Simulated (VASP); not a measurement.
# Y (Fm-3m) in VASP: notebook, part 3 of 3

VASP 6.6.1.

**4. Single point, LDA**

Input file INCAR:

```
  PREC = Accurate
  ENCUT = 520
  EDIFF = 1E-6
  ISMEAR = -1
  SIGMA = 0.05
  LREAL = F
  LASPH = T
  NELM = 60
  ALGO = Normal
  ISIF = 2
  LWAVE = F
  LCHARG = F
  GGA = CA
  NBANDS = 30
```

Input file KPOINTS:

```
regular mesh
0
Gamma
  5 5 5
```

Input file POSCAR:

```
Y
1.0
    4.8967992153      0.0000000000      0.0000000000
    0.0000000000      4.8967992153      0.0000000000
    0.0000000000      0.0000000000      4.8967992153
Y
4
Direct
    0.0000000000      0.0000000000      0.0000000000
    0.0000000000      0.5000000000      0.5000000000
    0.5000000000      0.0000000000      0.5000000000
    0.5000000000      0.5000000000      0.0000000000
```

Potentials or basis: VASP PAW LDA potentials, release 64 (Y_sv).

Run with:

```sh
cat potpaw_LDA.64/Y_sv/POTCAR > POTCAR
mpirun -np 1 vasp_std > vasp.out
```

OUTCAR:

```text
PREC = Accurate
   ENCUT = 520
   EDIFF = 1E-6
   ISMEAR = -1
   LREAL = F
   LASPH = T
   NELM = 60
   ISIF = 2
   GGA = CA

 ion  position               nearest neighbor table
   1  0.000  0.000  0.000-   2 3.46   3 3.46   4 3.46   2 3.46   3 3.46   2 3.46   4 3.46   2 3.46
                             3 3.46   4 3.46   3 3.46   4 3.46
   2  0.000  0.500  0.500-   1 3.46   3 3.46   4 3.46   1 3.46   4 3.46   1 3.46   3 3.46   1 3.46
                             3 3.46   4 3.46   4 3.46   3 3.46
   3  0.500  0.000  0.500-   1 3.46   2 3.46   4 3.46   1 3.46   4 3.46   2 3.46   4 3.46   4 3.46
                             1 3.46   2 3.46   1 3.46   2 3.46
   4  0.500  0.500  0.000-   1 3.46   2 3.46   3 3.46   2 3.46   3 3.46   1 3.46   3 3.46   3 3.46
                             1 3.46   2 3.46   2 3.46   1 3.46

  LATTYP: Found a simple cubic cell.
 ALAT       =     4.8967992153

  Lattice vectors:

 A1 = (   4.8967992153,   0.0000000000,   0.0000000000)
 A2 = (   0.0000000000,   4.8967992153,   0.0000000000)
 A3 = (   0.0000000000,   0.0000000000,   4.8967992153)

Analysis of symmetry for initial positions (statically):
=====================================================================
 Subroutine PRICEL returns following result:

  LATTYP: Found a face centered cubic cell.
 ALAT       =     4.8967992153

  Lattice vectors:

 A1 = (   2.4483996076,  -2.4483996076,   0.0000000000)
 A2 = (   2.4483996076,   0.0000000000,   2.4483996076)
 A3 = (   0.0000000000,  -2.4483996076,   2.4483996077)

   4 primitive cells build up your supercell.

 Routine SETGRP: Setting up the symmetry group for a
 simple cubic supercell.

 Subroutine GETGRP returns: Found 48 space group operations
 (whereof 48 operations were pure point group operations)
 out of a pool of 48 trial point group operations.

The static configuration has the point symmetry O_h .

Analysis of symmetry for dynamics (positions and initial velocities):
=====================================================================
 Subroutine PRICEL returns following result:

  LATTYP: Found a face centered cubic cell.
 ALAT       =     4.8967992153

  Lattice vectors:

 A1 = (   2.4483996076,  -2.4483996076,   0.0000000000)
 A2 = (   2.4483996076,   0.0000000000,   2.4483996076)
 A3 = (   0.0000000000,  -2.4483996076,   2.4483996077)

   4 primitive cells build up your supercell.

 Routine SETGRP: Setting up the symmetry group for a
 simple cubic supercell.

 Subroutine GETGRP returns: Found 48 space group operations
 (whereof 48 operations were pure point group operations)
 out of a pool of 48 trial point group operations.

The dynamic configuration has the point symmetry O_h .

 Subroutine INISYM returns: Found 48 space group operations
 (whereof 48 operations are pure point group operations),
 and found     4 'primitive' translations

----------------------------------------------------------------------------------------

                                     Primitive cell

  volume of cell :      29.3546

[... 32 lines left out ...]

  Shift w.r.t. Gamma in fractional coordinates (k-lattice)
     0.000000000  0.000000000  0.000000000

 Subroutine IBZKPT returns following result:
 ===========================================

 Found     10 irreducible k-points:

 Following reciprocal coordinates:
            Coordinates               Weight
  0.000000  0.000000  0.000000      1.000000
  0.200000  0.000000  0.000000      6.000000
  0.400000  0.000000  0.000000      6.000000
  0.200000  0.200000  0.000000     12.000000
  0.400000  0.200000  0.000000     24.000000
  0.400000  0.400000  0.000000     12.000000
  0.200000  0.200000  0.200000      8.000000
  0.400000  0.200000  0.200000     24.000000
  0.400000  0.400000  0.200000     24.000000
  0.400000  0.400000  0.400000      8.000000
   k-points           NKPTS =     10   k-points in BZ     NKDIM =     10   number of bands    NBANDS=     30
   number of dos      NEDOS =    301   number of ions     NIONS =      4
   total plane-waves  NPLWV =  46656
   dimension x,y,z NGX =    36 NGY =   36 NGZ =   36
   dimension x,y,z NGXF=    72 NGYF=   72 NGZF=   72
   ions per type =               4
   NGX,Y,Z   is equivalent  to a cutoff of  12.22, 12.22, 12.22 a.u.
   NGXF,Y,Z  is equivalent  to a cutoff of  24.44, 24.44, 24.44 a.u.
 SYSTEM =  unknown system
   PREC   = accura    normal or accurate (medium, high low for compatibility)
   ISTART =      0    job   : 0-new  1-cont  2-samecut
   ICHARG =      2    charge: 1-file 2-atom 10-const
   ISPIN  =      1    spin polarized calculation?
   LNONCOLLINEAR =      F non collinear calculations
   LSORBIT =      F    spin-orbit coupling
   LASPH  =      T    aspherical Exc in radial PAW
   ENCUT  =  520.0 eV  38.22 Ry    6.18 a.u.   9.10  9.10  9.10*2*pi/ulx,y,z
   NELM   =     60;   NELMIN=  2; NELMDL= -5     # of ELM steps
   EDIFF  = 0.1E-05   stopping-criterion for ELM
   LREAL  =      F    real-space projection
   EDIFFG = 0.1E-04   stopping-criterion for IOM
   NSW    =      0    number of steps for IOM
   IBRION =     -1    ionic relax: 0-MD 1-quasi-New 2-CG
   NFREE  =      0    steps in history (QN), initial steepest desc. (CG)
   ISIF   =      2    stress and relaxation
   ISYM   =      2    0-nonsym 1-usesym 2-fastsym
   POTIM  = 0.5000    time-step for ionic-motion
   TEBEG  =    0.0;   TEEND  =   0.0 temperature during run
   PSTRESS=    0.0 pullay stress
   NELECT =      44.0000    total number of electrons
   NUPDOWN=      -1.0000    fix difference up-down
   EMIN   =  10.00;   EMAX   =-10.00  energy-range for DOS
   EFERMI =   0.00;   METHOD = LEGACY
   ISMEAR =    -1;   SIGMA  =   0.05  broadening in eV -4-tet -1-fermi 0-gaus
   EFERMI_NEDOS =   21; number of points for ismear=-14 and -15
   IALGO  =     38    algorithm
   IMIX   =      4    mixing-type and parameters
     AMIX     =   0.40;   BMIX     =  1.00
     AMIX_MAG =   1.60;   BMIX_MAG =  1.00
  volume/ion in A,a.u.               =      29.35       198.09
  Fermi-wavevector in a.u.,A,eV,Ry     =   1.180267  2.230380 18.953311  1.393029
  Thomas-Fermi vector in A             =   2.316562
   LORBIT       =      0    0 simple, 1 ext, 2 COOP (PROOUT), +10 PAW based schemes
   GGA     = CA    functional components
   LHFCALC =     F    Hartree Fock is set to
   AEXX    =    0.0000 exact exchange contribution
   IVDW    =     0    specifies the selected vdW correction
   LEPSILON=     F    determine dielectric tensor
   LRPA    =     F    only Hartree local field effects (RPA)
 non-spin polarized calculation
  energy-cutoff  :      520.00
  volume of cell :      117.42
 maximum number of plane-waves:      3174
   NGX = 19   NGY = 19   NGZ = 19

 number of electron      43.9999992 magnetization

 Free energy of the ion-electron system (eV)
  ---------------------------------------------------
  ext. energy  EPLUGINS =         0.00000000
  ---------------------------------------------------
  free energy    TOTEN  =       -27.78115121 eV

  energy without entropy =      -27.73874047  energy(sigma->0) =      -27.75994584

 E-fermi :   3.4359     XC(G=0): -10.0838

 val. band max:        3.3741933936   @ k =   0.4000   0.2000   0.0000
 cond. band min:       3.4924837876   @ k =   0.4000   0.4000   0.2000
 fundamental gap:      0.1182903940
 Fermi energy:         3.4359488254

 k-point     1 :       0.0000    0.0000    0.0000
  band No.  band energies     occupation
      1     -38.7589      2.00000
      2     -38.6201      2.00000
      3     -38.6201      2.00000
      4     -38.6201      2.00000
      5     -19.2377      2.00000
      6     -19.2377      2.00000
[... 319 lines left out ...]
     29       5.1960      0.00000
     30       5.3307      0.00000

------------------------ aborting loop because EDIFF is reached ----------------------------------------

  FORCE on cell =-STRESS in cart. coord.  units (eV):
  Direction    XX          YY          ZZ          XY          YZ          ZX
  --------------------------------------------------------------------------------------
  -------------------------------------------------------------------------------------
  Total       -0.1309316     -0.1309316     -0.1309316     -0.0000000     -0.0000000     -0.0000000
  in kB       -1.7865624     -1.7865624     -1.7865624     -0.0000000     -0.0000000     -0.0000000
  external PRESSURE =      -1.7865624 kB  Pullay stress =       0.0000000 kB

 VOLUME and BASIS-vectors are now :
 -----------------------------------------------------------------------------
  energy-cutoff  :      520.00
  volume of cell :      117.42
      direct lattice vectors                 reciprocal lattice vectors
     4.896799215  0.000000000  0.000000000     0.204215030  0.000000000  0.000000000
     0.000000000  4.896799215  0.000000000     0.000000000  0.204215030  0.000000000
     0.000000000  0.000000000  4.896799215     0.000000000  0.000000000  0.204215030

 POSITION                                       TOTAL-FORCE (eV/Angst)
 -----------------------------------------------------------------------------------
      0.00000      0.00000      0.00000        -0.000000     -0.000000      0.000000
      0.00000      2.44840      2.44840         0.000000      0.000000      0.000000
      2.44840      0.00000      2.44840        -0.000000      0.000000     -0.000000
      2.44840      2.44840      0.00000         0.000000     -0.000000     -0.000000
 -----------------------------------------------------------------------------------
    total drift:                                0.000000      0.000000      0.000000

  FREE ENERGIE OF THE ION-ELECTRON SYSTEM (eV)
  ---------------------------------------------------
  free  energy   TOTEN  =       -27.7811512144 eV

  energy  without entropy=      -27.7387404653  energy(sigma->0) =      -27.75994584
```

OSZICAR:

```text
N       E                     dE             d eps       ncg     rms          rms(c)
DAV:   1     0.219499134068E+03    0.21950E+03   -0.22199E+04   600   0.142E+03
DAV:   2    -0.531790285946E+01   -0.22482E+03   -0.21821E+03   676   0.333E+02
DAV:   3    -0.269862087270E+02   -0.21668E+02   -0.20833E+02   946   0.548E+01
DAV:   4    -0.283894336333E+02   -0.14032E+01   -0.13984E+01   854   0.142E+01
DAV:   5    -0.284399163232E+02   -0.50483E-01   -0.50466E-01   858   0.231E+00    0.466E+01
DAV:   6    -0.278684958337E+02    0.57142E+00   -0.75714E-01   670   0.442E+00    0.287E+01
DAV:   7    -0.278003605776E+02    0.68135E-01   -0.13896E+00   800   0.530E+00    0.234E+00
DAV:   8    -0.277807730125E+02    0.19588E-01   -0.24420E-01   764   0.230E+00    0.723E-01
DAV:   9    -0.277812654150E+02   -0.49240E-03   -0.11913E-02   778   0.622E-01    0.452E-01
DAV:  10    -0.277811455142E+02    0.11990E-03   -0.82566E-04   900   0.131E-01    0.401E-02
DAV:  11    -0.277811510399E+02   -0.55257E-05   -0.60923E-05   780   0.390E-02    0.340E-02
DAV:  12    -0.277811512144E+02   -0.17444E-06   -0.60650E-06   638   0.171E-02
   1 F= -.27781151E+02 E0= -.27759946E+02  d E =-.424107E-01
```

Wall time 16 s (1 thread of Intel Xeon 8481C, shared host); peak memory 0.19 GiB.

Results:

```yaml
Free_energy: -27.7812 eV
Pressure: -0.2 GPa
Band_gap_on_the_k_mesh: zero (bands 22 and 23 overlap by 1.73 eV)
```

Levels at points of the mesh, in eV from the Fermi level:
```csv
k point,band 20,band 21,band 22,band 23,band 24,band 25,band 26,band 27
"(0.00, 0.00, 0.00)",-1.99,-1.09,-1.09,-1.09,1.85,1.85,1.85,2.65
```

**5. Relaxation of cell and atoms, LDA**

Input file INCAR:

```
PREC = Accurate
ENCUT = 600
EDIFF = 1E-7
ISMEAR = -1
SIGMA = 0.05
LREAL = F
LASPH = T
NELM = 100
ALGO = Normal
ISIF = 3
LWAVE = F
LCHARG = F
GGA = CA
IBRION = 2
NSW = 80
EDIFFG = -0.01
```

KPOINTS is that of step 4.

POSCAR is that of step 4.

Potentials or basis: VASP PAW LDA potentials, release 64 (Y_sv).

Run with:

```sh
cat potpaw_LDA.64/Y_sv/POTCAR > POTCAR
mpirun -np 1 vasp_std > vasp.out
```

OUTCAR:

```text
PREC = Accurate
   ENCUT = 600
   EDIFF = 1E-7
   ISMEAR = -1
   LREAL = F
   LASPH = T
   NELM = 100
   ISIF = 3
   GGA = CA
   IBRION = 2
   NSW = 80
   EDIFFG = -0.01

 ion  position               nearest neighbor table
   1  0.000  0.000  0.000-   2 3.46   3 3.46   4 3.46   2 3.46   3 3.46   2 3.46   4 3.46   2 3.46
                             3 3.46   4 3.46   3 3.46   4 3.46
   2  0.000  0.500  0.500-   1 3.46   3 3.46   4 3.46   1 3.46   4 3.46   1 3.46   3 3.46   1 3.46
                             3 3.46   4 3.46   4 3.46   3 3.46
   3  0.500  0.000  0.500-   1 3.46   2 3.46   4 3.46   1 3.46   4 3.46   2 3.46   4 3.46   4 3.46
                             1 3.46   2 3.46   1 3.46   2 3.46
   4  0.500  0.500  0.000-   1 3.46   2 3.46   3 3.46   2 3.46   3 3.46   1 3.46   3 3.46   3 3.46
                             1 3.46   2 3.46   2 3.46   1 3.46

  LATTYP: Found a simple cubic cell.
 ALAT       =     4.8967992153

  Lattice vectors:

 A1 = (   4.8967992153,   0.0000000000,   0.0000000000)
 A2 = (   0.0000000000,   4.8967992153,   0.0000000000)
 A3 = (   0.0000000000,   0.0000000000,   4.8967992153)

Analysis of symmetry for initial positions (statically):
=====================================================================
 Subroutine PRICEL returns following result:

  LATTYP: Found a face centered cubic cell.
 ALAT       =     4.8967992153

  Lattice vectors:

 A1 = (   2.4483996076,  -2.4483996076,   0.0000000000)
 A2 = (   2.4483996076,   0.0000000000,   2.4483996076)
 A3 = (   0.0000000000,  -2.4483996076,   2.4483996077)

   4 primitive cells build up your supercell.

 Routine SETGRP: Setting up the symmetry group for a
 simple cubic supercell.
[... 184 lines left out ...]
      0.00000      0.00000      0.00000        -0.000000      0.000000     -0.000000
      0.00000      2.44840      2.44840         0.000000     -0.000000      0.000000
      2.44840      0.00000      2.44840        -0.000000     -0.000000     -0.000000
      2.44840      2.44840      0.00000         0.000000      0.000000      0.000000
 -----------------------------------------------------------------------------------
    total drift:                               -0.000000     -0.000000     -0.000000

  FREE ENERGIE OF THE ION-ELECTRON SYSTEM (eV)
  ---------------------------------------------------
  free  energy   TOTEN  =       -27.7812044729 eV

  energy  without entropy=      -27.7387976701  energy(sigma->0) =      -27.76000107

--------------------------------------- Ionic step        2  -------------------------------------------

 number of electron      43.9999998 magnetization

 Free energy of the ion-electron system (eV)
  ---------------------------------------------------
  ext. energy  EPLUGINS =         0.00000000
  ---------------------------------------------------
  free energy    TOTEN  =       -27.78142729 eV

  energy without entropy =      -27.73976387  energy(sigma->0) =      -27.76059558

 E-fermi :   3.4600     XC(G=0): -10.1030

 val. band max:        3.3978258360   @ k =   0.4000   0.2000   0.0000
 cond. band min:       3.5186834084   @ k =   0.4000   0.4000   0.2000
 fundamental gap:      0.1208575724
 Fermi energy:         3.4600132602

 k-point     1 :       0.0000    0.0000    0.0000
  band No.  band energies     occupation
      1     -38.7248      2.00000
      2     -38.5832      2.00000
      3     -38.5832      2.00000
      4     -38.5832      2.00000
      5     -19.2096      2.00000
      6     -19.2096      2.00000
[... 279 lines left out ...]
     25       4.9618      0.00000
     26       4.9618      0.00000

------------------------ aborting loop because EDIFF is reached ----------------------------------------

  FORCE on cell =-STRESS in cart. coord.  units (eV):
  Direction    XX          YY          ZZ          XY          YZ          ZX
  --------------------------------------------------------------------------------------
  -------------------------------------------------------------------------------------
  Total        0.0324671      0.0324671      0.0324671      0.0000000      0.0000000      0.0000000
  in kB        0.4451049      0.4451049      0.4451049      0.0000000      0.0000000      0.0000000
  external PRESSURE =       0.4451049 kB  Pullay stress =       0.0000000 kB

 VOLUME and BASIS-vectors are now :
 -----------------------------------------------------------------------------
  energy-cutoff  :      600.00
  volume of cell :      116.87
      direct lattice vectors                 reciprocal lattice vectors
     4.889116248 -0.000000000 -0.000000000     0.204535943 -0.000000000  0.000000000
     0.000000000  4.889116248 -0.000000000     0.000000000  0.204535943 -0.000000000
    -0.000000000  0.000000000  4.889116248     0.000000000  0.000000000  0.204535943

 POSITION                                       TOTAL-FORCE (eV/Angst)
 -----------------------------------------------------------------------------------
      4.88912     -0.00000      4.88912         0.000000     -0.000000      0.000000
      0.00000      2.44456      2.44456        -0.000000      0.000000     -0.000000
      2.44456      4.88912      2.44456        -0.000000     -0.000000     -0.000000
      2.44456      2.44456     -0.00000         0.000000      0.000000      0.000000
 -----------------------------------------------------------------------------------
    total drift:                                0.000000      0.000000     -0.000000

  FREE ENERGIE OF THE ION-ELECTRON SYSTEM (eV)
  ---------------------------------------------------
  free  energy   TOTEN  =       -27.7814272943 eV

  energy  without entropy=      -27.7397638659  energy(sigma->0) =      -27.76059558

 reached required accuracy - stopping structural energy minimisation
```

CONTCAR:

```text
Y
   1.00000000000000
     4.8891162484439041   -0.0000000000000000   -0.0000000000000000
     0.0000000000000000    4.8891162484439041   -0.0000000000000000
    -0.0000000000000000    0.0000000000000000    4.8891162484439041
  Y
     4
Direct
     1.0000000000000000    0.0000000000000000    1.0000000000000000
     0.0000000000000000    0.5000000000000000    0.5000000000000000
     0.5000000000000000    1.0000000000000000    0.5000000000000000
     0.5000000000000000    0.5000000000000000    0.0000000000000000

  0.00000000E+00  0.00000000E+00  0.00000000E+00
  0.00000000E+00  0.00000000E+00  0.00000000E+00
  0.00000000E+00  0.00000000E+00  0.00000000E+00
  0.00000000E+00  0.00000000E+00  0.00000000E+00
```

It took 90 s on 1 thread of Intel Xeon (Emerald Rapids), shared host; peak memory 0.21 GiB.

What came out:

```
Free energy                           : -27.7814 eV
Relaxed volume                        : 29.22 Å³/atom
Relaxed cell                          : a = 4.889 Å, b = 4.889 Å, c = 4.889 Å, α = 90.00°, β = 90.00°, γ = 90.00°
Space group after relaxing (to 0.1 Å) : Fm-3m (No. 225)
Energy gained by relaxing             : 0.1 meV/atom
Ionic steps                           : 2
Pressure after relaxing               : 0.0 GPa
Band gap on the k mesh                : zero (bands 22 and 23 overlap by 1.75 eV)
```

Step by step:
```csv
step,energy change (eV),largest force (eV/Å),pressure (GPa),volume (Å³)
1,0.0000,0.0000,-0.18,117.42
2,-0.0002,0.0000,0.04,116.87
```

Final structure:
```yaml
crystal:
  lattice:
    - [4.88912, 0.00000, 0.00000]
    - [0.00000, 4.88912, 0.00000]
    - [0.00000, 0.00000, 4.88912]
  atoms:
    - { symbol: Y, position: [0.00000, 0.00000, 0.00000] }
    - { symbol: Y, position: [0.00000, 0.50000, 0.50000] }
    - { symbol: Y, position: [0.50000, 0.00000, 0.50000] }
    - { symbol: Y, position: [0.50000, 0.50000, 0.00000] }
```

**6. The runs side by side**

| task | cell | cutoff (eV) | gap on the mesh (eV) | pressure (GPa) | relaxed volume (Å³/atom) |
| --- | --- | --- | --- | --- | --- |
| single point | a = 4.897 Å, 4 atoms | 520 | none | -0.2 | - |
| relaxation of cell and atoms | relaxed from a = 5.090 Å, 4 atoms | 600 | none | 0.0 | 29.32 |
| relaxation of cell and atoms | relaxed from a = 4.897 Å, 4 atoms | 600 | none | 0.0 | 29.22 |

Alike in all rows: level LDA; potentials or basis VASP PAW LDA potentials, release 64 (Y_sv); no spin polarisation; k mesh 5 × 5 × 5; smearing fermi-dirac 0.05 eV.

Total energies depend on the potentials used, so only differences within one code and one set of settings carry meaning.

The gap in the log of VASP goes by the Fermi energy; the results here count the filled bands.